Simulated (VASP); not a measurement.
# Mg2F (P4/nmm) in VASP: single point with PBE

Aim: the single point of Mg2F with PBE.

Everything below comes from runs of VASP 6.6.1. Logs are shortened: lines on timing, memory, paths and dates and some standing lists are left out, and cuts for length are marked.

## 1. The cell of the first run

Symmetry: P4/nmm, No. 129, tetragonal system. Conventional cell: a = 3.017 Å, b = 3.017 Å, c = 8.790 Å, α = 90.00°, β = 90.00°, γ = 90.00°. Mg (site symmetry 4mm) has 4 F at 2.39 Å and 9 Mg at 2.59 to 3.02 Å within 3.2 Å. Within 3.3 Å of Mg (site symmetry 4mm) lie 13 Mg at 2.53 to 3.02 Å and 1 F at 2.54 Å. Within 3.2 Å of F (site symmetry 4mm) lie 5 Mg at 2.39 to 2.54 Å and 8 F at 3.02 to 3.17 Å.

## 2. Single point, PBE

INCAR

```
SYSTEM = Mg2F
  ALGO = Normal
  EDIFF = 1E-7
  ENCUT = 520
  GGA = PE
  ISIF = 2
  ISMEAR = 1
  LASPH = .TRUE.
  LCHARG = .FALSE.
  LREAL = .FALSE.
  LWAVE = .FALSE.
  NBANDS = 20
  NELM = 100
  PREC = Accurate
  SIGMA = 0.2938
```

KPOINTS

```
k-points
0
G
  11 11 4
  0 0 0
```

POSCAR

```
Mg2F
1.0
    3.0173000000      0.0000000000      0.0000000000
    0.0000000000      3.0173000000      0.0000000000
    0.0000000000      0.0000000000      8.7899530000
Mg F
4 2
Direct
    0.2500000000      0.2500000000      0.7553000000
    0.7500000000      0.7500000000      0.2447000000
    0.2500000000      0.2500000000      0.0776000000
    0.7500000000      0.7500000000      0.9224000000
    0.2500000000      0.2500000000      0.3665000000
    0.7500000000      0.7500000000      0.6335000000
```

Potentials or basis: VASP PAW PBE potentials, release 64 (Mg, F).

Command:

```bash
> cat potpaw_PBE.64/Mg/POTCAR potpaw_PBE.64/F/POTCAR > POTCAR
> mpirun -np 1 vasp_std > vasp.out
```

OUTCAR:

```text
SYSTEM = Mg2F
   EDIFF = 1E-7
   ENCUT = 520
   GGA = PE
   ISIF = 2
   ISMEAR = 1
   LASPH = .TRUE.
   LREAL = .FALSE.
   NELM = 100
   PREC = Accurate

 ion  position               nearest neighbor table
   1  0.250  0.250  0.755-   6 2.39   6 2.39   6 2.39   6 2.39   4 2.59   4 2.59   4 2.59   4 2.59
                             3 2.83
   2  0.750  0.750  0.245-   5 2.39   5 2.39   5 2.39   5 2.39   3 2.59   3 2.59   3 2.59   3 2.59
                             4 2.83
   3  0.250  0.250  0.078-   4 2.53   4 2.53   4 2.53   4 2.53   5 2.54   2 2.59   2 2.59   2 2.59
                             2 2.59   1 2.83
   4  0.750  0.750  0.922-   3 2.53   3 2.53   3 2.53   3 2.53   6 2.54   1 2.59   1 2.59   1 2.59
                             1 2.59   2 2.83
   5  0.250  0.250  0.367-   2 2.39   2 2.39   2 2.39   2 2.39   3 2.54
   6  0.750  0.750  0.633-   1 2.39   1 2.39   1 2.39   1 2.39   4 2.54

  LATTYP: Found a simple tetragonal cell.
 ALAT       =     3.0173000000
 C/A-ratio  =     2.9131849667

  Lattice vectors:

 A1 = (   3.0173000000,   0.0000000000,   0.0000000000)
 A2 = (   0.0000000000,   3.0173000000,   0.0000000000)
 A3 = (   0.0000000000,   0.0000000000,   8.7899530000)

Analysis of symmetry for initial positions (statically):
=====================================================================
 Subroutine PRICEL returns:
 Original cell was already a primitive cell.

 Routine SETGRP: Setting up the symmetry group for a
 simple tetragonal supercell.

 Subroutine GETGRP returns: Found 16 space group operations
 (whereof  4 operations were pure point group operations)
 out of a pool of 16 trial point group operations.

The static configuration has the point symmetry C_2h.
 The point group associated with its full space group is D_4h.

Analysis of symmetry for dynamics (positions and initial velocities):
=====================================================================
 Subroutine PRICEL returns:
 Original cell was already a primitive cell.

 Routine SETGRP: Setting up the symmetry group for a
 simple tetragonal supercell.

 Subroutine GETGRP returns: Found 16 space group operations
 (whereof  4 operations were pure point group operations)
 out of a pool of 16 trial point group operations.

The dynamic configuration has the point symmetry C_2h.
 The point group associated with its full space group is D_4h.

 Subroutine INISYM returns: Found 16 space group operations
 (whereof  4 operations are pure point group operations),
 and found     1 'primitive' translations

----------------------------------------------------------------------------------------

                                     Primitive cell

  volume of cell :      80.0246

  direct lattice vectors                    reciprocal lattice vectors
     3.017300000  0.000000000  0.000000000     0.331422132  0.000000000  0.000000000
     0.000000000  3.017300000  0.000000000     0.000000000  0.331422132  0.000000000
     0.000000000  0.000000000  8.789953000     0.000000000  0.000000000  0.113766251

  length of vectors
     3.017300000  3.017300000  8.789953000     0.331422132  0.331422132  0.113766251

  position of ions in fractional coordinates (direct lattice)
     0.250000000  0.250000000  0.755300000
     0.750000000  0.750000000  0.244700000
     0.250000000  0.250000000  0.077600000
     0.750000000  0.750000000  0.922400000
     0.250000000  0.250000000  0.366500000
     0.750000000  0.750000000  0.633500000

  ion indices of the primitive-cell ions
   primitive index   ion index
                 1           1
                 2           2
                 3           3
                 4           4
                 5           5
                 6           6

----------------------------------------------------------------------------------------

 KPOINTS: k-points

Automatic generation of k-mesh.
 Grid dimensions read from file:
 generate k-points for:   11   11    4

 Generating k-lattice:

  Cartesian coordinates                     Fractional coordinates (reciprocal lattice)
     0.030129285  0.000000000  0.000000000     0.090909091  0.000000000  0.000000000
     0.000000000  0.030129285  0.000000000     0.000000000  0.090909091  0.000000000
     0.000000000  0.000000000  0.028441563     0.000000000  0.000000000  0.250000000

  Length of vectors
     0.030129285  0.030129285  0.028441563

  Shift w.r.t. Gamma in fractional coordinates (k-lattice)
     0.000000000  0.000000000  0.000000000

 Subroutine IBZKPT returns following result:
 ===========================================

 Found     63 irreducible k-points:

 Following reciprocal coordinates:
            Coordinates               Weight
  0.000000  0.000000  0.000000      1.000000
  0.090909  0.000000  0.000000      4.000000
  0.181818  0.000000  0.000000      4.000000
  0.272727  0.000000  0.000000      4.000000
  0.363636  0.000000  0.000000      4.000000
  0.454545  0.000000  0.000000      4.000000
[... 16 lines left out ...]
  0.090909  0.000000  0.250000      8.000000
  0.181818  0.000000  0.250000      8.000000
 [... further k-points ...]
   k-points           NKPTS =     63   k-points in BZ     NKDIM =     63   number of bands    NBANDS=     20
   number of dos      NEDOS =    301   number of ions     NIONS =      6
   total plane-waves  NPLWV =  40320
   dimension x,y,z NGX =    24 NGY =   24 NGZ =   70
   dimension x,y,z NGXF=    48 NGYF=   48 NGZF=  140
   ions per type =               4   2
   NGX,Y,Z   is equivalent  to a cutoff of  13.22, 13.22, 13.24 a.u.
   NGXF,Y,Z  is equivalent  to a cutoff of  26.45, 26.45, 26.48 a.u.
 SYSTEM =  Mg2F
   PREC   = accura    normal or accurate (medium, high low for compatibility)
   ISTART =      0    job   : 0-new  1-cont  2-samecut
   ICHARG =      2    charge: 1-file 2-atom 10-const
   ISPIN  =      1    spin polarized calculation?
   LNONCOLLINEAR =      F non collinear calculations
   LSORBIT =      F    spin-orbit coupling
   LASPH  =      T    aspherical Exc in radial PAW
   ENCUT  =  520.0 eV  38.22 Ry    6.18 a.u.   5.61  5.61 16.34*2*pi/ulx,y,z
   NELM   =    100;   NELMIN=  2; NELMDL= -5     # of ELM steps
   EDIFF  = 0.1E-06   stopping-criterion for ELM
   LREAL  =      F    real-space projection
   EDIFFG = 0.1E-05   stopping-criterion for IOM
   NSW    =      0    number of steps for IOM
   IBRION =     -1    ionic relax: 0-MD 1-quasi-New 2-CG
   NFREE  =      0    steps in history (QN), initial steepest desc. (CG)
   ISIF   =      2    stress and relaxation
   ISYM   =      2    0-nonsym 1-usesym 2-fastsym
   POTIM  = 0.5000    time-step for ionic-motion
   TEBEG  =    0.0;   TEEND  =   0.0 temperature during run
   PSTRESS=    0.0 pullay stress
   NELECT =      22.0000    total number of electrons
   NUPDOWN=      -1.0000    fix difference up-down
   EMIN   =  10.00;   EMAX   =-10.00  energy-range for DOS
   EFERMI =   0.00;   METHOD = LEGACY
   ISMEAR =     1;   SIGMA  =   0.29  broadening in eV -4-tet -1-fermi 0-gaus
   EFERMI_NEDOS =   21; number of points for ismear=-14 and -15
   IALGO  =     38    algorithm
   IMIX   =      4    mixing-type and parameters
     AMIX     =   0.40;   BMIX     =  1.00
     AMIX_MAG =   1.60;   BMIX_MAG =  1.00
  volume/ion in A,a.u.               =      13.34        90.01
  Fermi-wavevector in a.u.,A,eV,Ry     =   1.064489  2.011593 15.417265  1.133137
  Thomas-Fermi vector in A             =   2.200009
   LORBIT       =      0    0 simple, 1 ext, 2 COOP (PROOUT), +10 PAW based schemes
   GGA     = PE    functional components
   LHFCALC =     F    Hartree Fock is set to
   AEXX    =    0.0000 exact exchange contribution
   IVDW    =     0    specifies the selected vdW correction
   LEPSILON=     F    determine dielectric tensor
   LRPA    =     F    only Hartree local field effects (RPA)
 non-spin polarized calculation
 Methfessel and Paxton  Order N= 1 SIGMA  =   0.29
  energy-cutoff  :      520.00
  volume of cell :       80.02
 maximum number of plane-waves:      2174
 NGX is ok and might be reduce to    24

 number of electron      22.0000012 magnetization

 Free energy of the ion-electron system (eV)
  ---------------------------------------------------
  ext. energy  EPLUGINS =         0.00000000
  ---------------------------------------------------
  free energy    TOTEN  =       -14.00307764 eV

  energy without entropy =      -14.00937726  energy(sigma->0) =      -14.00517751

 E-fermi :   4.5199     XC(G=0):  -9.6257

 val. band max:        4.4750712377   @ k =   0.1818   0.0000   0.0000
 cond. band min:       4.5684252867   @ k =   0.0000   0.0000   0.5000
 fundamental gap:      0.0933540490
 Fermi energy:         4.5198601489

 k-point     1 :       0.0000    0.0000    0.0000
  band No.  band energies     occupation
      1     -20.1481      2.00000
      2     -20.0153      2.00000
      3      -4.4530      2.00000
      4      -2.8023      2.00000
      5      -1.8264      2.00000
      6      -1.1312      2.00000
[... 12 lines left out ...]
     19      13.1094      0.00000
     20      13.1094      0.00000

 k-point     2 :       0.0909    0.0000    0.0000
  band No.  band energies     occupation
      1     -20.1329      2.00000
      2     -20.0050      2.00000
      3      -4.3337      2.00000
      4      -2.7677      2.00000
      5      -1.7914      2.00000
      6      -1.2309      2.00000
[... 12 lines left out ...]
     19      13.1961      0.00000
     20      13.7168      0.00000
[... 465 lines left out ...]
      3      -4.3155      2.00000
      4      -2.8939      2.00000
      5      -1.5819      2.00000
      6      -1.2248      2.00000
[... 12 lines left out ...]
     19      13.1961      0.00000
     20      13.6436      0.00000

 k-point    24 :       0.1818    0.0000    0.2500
  band No.  band energies     occupation
      1     -20.0906      2.00000
      2     -19.9777      2.00000
      3      -3.9768      2.00000
      4      -2.7534      2.00000
      5      -1.7460      2.00000
      6      -1.5482      2.00000
[... 12 lines left out ...]
     19      13.4544      0.00000
     20      14.0121      0.00000

 [... further k-points ...]

------------------------ aborting loop because EDIFF is reached ----------------------------------------

  FORCE on cell =-STRESS in cart. coord.  units (eV):
  Direction    XX          YY          ZZ          XY          YZ          ZX
  --------------------------------------------------------------------------------------
  -------------------------------------------------------------------------------------
  Total       13.1691804     13.1691804     10.6878733     -0.0000000     -0.0000000      0.0000000
  in kB      263.6609365    263.6609365    213.9825406     -0.0000000     -0.0000000      0.0000000
  external PRESSURE =     247.1014712 kB  Pullay stress =       0.0000000 kB

 VOLUME and BASIS-vectors are now :
 -----------------------------------------------------------------------------
  energy-cutoff  :      520.00
  volume of cell :       80.02
      direct lattice vectors                 reciprocal lattice vectors
     3.017300000  0.000000000  0.000000000     0.331422132  0.000000000  0.000000000
     0.000000000  3.017300000  0.000000000     0.000000000  0.331422132  0.000000000
     0.000000000  0.000000000  8.789953000     0.000000000  0.000000000  0.113766251

 POSITION                                       TOTAL-FORCE (eV/Angst)
 -----------------------------------------------------------------------------------
      0.75433      0.75433      6.63905         0.000000     -0.000000     -3.992676
      2.26297      2.26297      2.15090         0.000000     -0.000000      3.992676
      0.75433      0.75433      0.68210         0.000000     -0.000000      0.031193
      2.26297      2.26297      8.10785         0.000000      0.000000     -0.031193
      0.75433      0.75433      3.22152        -0.000000      0.000000     -0.923746
      2.26297      2.26297      5.56844        -0.000000     -0.000000      0.923746
 -----------------------------------------------------------------------------------
    total drift:                                0.000000     -0.000000      0.000000

  FREE ENERGIE OF THE ION-ELECTRON SYSTEM (eV)
  ---------------------------------------------------
  free  energy   TOTEN  =       -14.0030776358 eV

  energy  without entropy=      -14.0093772562  energy(sigma->0) =      -14.00517751
```

It took 62 s on 1 thread of Intel Xeon Platinum 8259CL at 2.50GHz (Skylake/Cascade Lake), shared host; peak memory 0.24 GiB.

Results:

- Free energy: -14.0031 eV
- Pressure: 24.7 GPa
- Largest force: 3.993 eV/Å
- Band gap on the k mesh: zero (bands 11 and 12 overlap by 1.55 eV)

Forces in eV/Å, atoms in the order of the input:
```
Mg   0.000  0.000 -3.993
Mg   0.000  0.000  3.993
Mg   0.000  0.000  0.031
Mg   0.000  0.000 -0.031
F    0.000  0.000 -0.924
F    0.000  0.000  0.924
```

Caveat: the cell stands under pressure; forces of over 1 eV/Å act on the atoms, so gaps and moduli don't describe the material at rest.

The gap in the log of VASP goes by the Fermi energy; the results here count the filled bands.